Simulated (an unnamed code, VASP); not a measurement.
MoSe3 in VASP and in the unnamed code

```xyz
4
Lattice="4.3895 0.0000 0.0000 0.0000 4.3895 0.0000 0.0000 0.0000 4.4130" Properties=species:S:1:pos:R:3 pbc="T T T"
Mo    0.0000    0.0000    0.0000
Se    0.0000    2.1948    2.2065
Se    2.1948    0.0000    2.2065
Se    2.1948    2.1948    0.0000
```

Change from the starting cell: species swapped into the CdAu3 type (P4/mmm, No. 123).

Alike in both runs: task relaxation of cell and atoms; functional PBE; k mesh 4 × 4 × 4; occupations gaussian, width 0.1 eV; collinear spin.

```csv
,VASP,unnamed code
version,VASP 6.6.1,unnamed code
potentials or method,"VASP PAW PBE potentials, release 64 (Mo_sv, Se)","scalar-relativistic, plane waves, PAW"
plane-wave cutoff (eV),600,420
valence electrons in the cell,32,62
```

The unnamed code gave:

| Item | Value |
| --- | --- |
| gap on the k mesh at the Fermi level, each at its own relaxed structure (eV) | none |
| net moment per atom (μB) | 0.79 |
| size of the moment on the site where the two differ most (μB) | 2.41 |
| relaxed volume (Å³/atom) | 24.10 |
| relaxed length of the cell vector where the two differ most in proportion (Å) | 6.994 |

Task: What did VASP give for the same quantities?

Result: gap on the k mesh at the Fermi level, each at its own relaxed structure (eV): none; net moment per atom (μB): 0.00; size of the moment on the site where the two differ most (μB): 0.00; relaxed volume (Å³/atom): 21.10; relaxed length of the cell vector where the two differ most in proportion (Å): 6.194.

The net moments are unlike, so the other rows may belong to different states. Site moments also hang on the region over which each program counts them. A gap of «none» marks a metal or a gap that the smearing closes. VASP's potentials hold 32 valence electrons a cell and the unnamed code's 62, so a difference there can come from the potentials and not from the codes.

How long it took:

- unnamed code: 191 s of wall time on 1 thread of an Arm Neoverse V1, started by `dft run input.yaml --threads 1 --pin off --max-ram 2048MiB --backend cpu --events-out ev --progress --plain --runs-dir out`.

Each run was timed once on a host shared with other jobs, which can slow it. The unnamed code's time covers its whole relaxation, of 22 steps. The unnamed code was a development build.
